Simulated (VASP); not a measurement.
A run of VASP 6.6.1:

File INCAR:

```
SYSTEM = HfB
  PREC = Accurate
  ENCUT = 500
  EDIFF = 1E-6
  ISMEAR = -1
  SIGMA = 0.1
  LREAL = .FALSE.
  LASPH = .TRUE.
  NELM = 120
  ALGO = Normal
  ISIF = 2
  LWAVE = .FALSE.
  LCHARG = .TRUE.
  GGA = PE
  LELF = .TRUE.
  LVHAR = .TRUE.
  NBANDS = 14
  GGA_COMPAT = .FALSE.
```

File KPOINTS:

```
regular mesh
0
G
  9 9 9
  0 0 0
```

File POSCAR:

```
HfB
1.0
    0.0000000000      2.4168589667      2.4168589667
    2.4168589667      0.0000000000      2.4168589667
    2.4168589667      2.4168589667      0.0000000000
Hf B
1 1
Direct
    0.0000000000      0.0000000000      0.0000000000
    0.5000000000      0.5000000000      0.5000000000
```

Potentials or basis: VASP PAW PBE potentials, release 64 (Hf_pv, B).

Run with:

```sh
$ cat potpaw_PBE.64/Hf_pv/POTCAR potpaw_PBE.64/B/POTCAR > POTCAR
$ mpirun -np 1 vasp_std > vasp.out
```

Hardware: 1 thread of Intel(R) Xeon(R) Platinum 8488C (Sapphire Rapids) (shared host).

Task: Estimate the wall time of this run.

Result: Run time: 13 s on 1 thread of Intel(R) Xeon(R) Platinum 8488C (Sapphire Rapids), on a shared host, peak memory 0.15 GiB. Counts: scf iterations 12, k points 35.
